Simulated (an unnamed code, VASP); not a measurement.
## In: VASP beside the unnamed code

The input INCAR:

```
PREC = Accurate
ENCUT = 520
EDIFF = 1E-7
ISMEAR = -1
SIGMA = 0.1
LREAL = False
LASPH = True
NELM = 100
ALGO = Normal
ISIF = 2
LWAVE = False
LCHARG = False
NBANDS = 12
```

The input KPOINTS:

```
regular mesh
0
Gamma
  14 14 14
```

POSCAR

```
In
1.0
   -1.9095207008      1.9095207008      1.9095207008
    1.9095207008     -1.9095207008      1.9095207008
    1.9095207008      1.9095207008     -1.9095207008
In
1
Direct
    0.0000000000      0.0000000000      0.0000000000
```

Input for the unnamed code:

```yaml
crystal:
  lattice:
    - [-1.9095207008, 1.9095207008, 1.9095207008]
    - [1.9095207008, -1.9095207008, 1.9095207008]
    - [1.9095207008, 1.9095207008, -1.9095207008]
  atoms:
    - { symbol: In, position: [0.0, 0.0, 0.0] }
hamiltonian:
  xc: lda
  pseudopotentials:
    kind: paw
    paw:
      In: "pseudopotentials/In.paw"
basis:
  ecutwfc: 420
  fft_grid_basis: typed
kpoints:
  mp_grid: { grid: [14, 14, 14], shift: [0, 0, 0] }
magnetization:
  spin_polarized: false
scf:
  occupations: { method: fermi_dirac, width: 0.1 }
  lower_state_search: "off"
output:
  stress: true
```

Alike in both runs: task single point; functional LDA; k mesh 14 × 14 × 14; occupations fermi-dirac, width 0.1 eV; no spin polarisation.

|  | VASP | unnamed code |
| --- | --- | --- |
| version | VASP 6.6.1 | unnamed code |
| potentials or method | VASP PAW LDA potentials, release 64 (In_d), cutoff 520 eV | plane waves (420 eV) with PAW, scalar-relativistic |
| valence electrons in the cell | 13 | 13 |

```csv
,VASP,unnamed code,unnamed code less VASP
pressure (GPa),-4.1,-4.1,+0.02
```

LDA's correlation is that of Perdew and Zunger in VASP and of Perdew and Wang (1992) in the unnamed code.
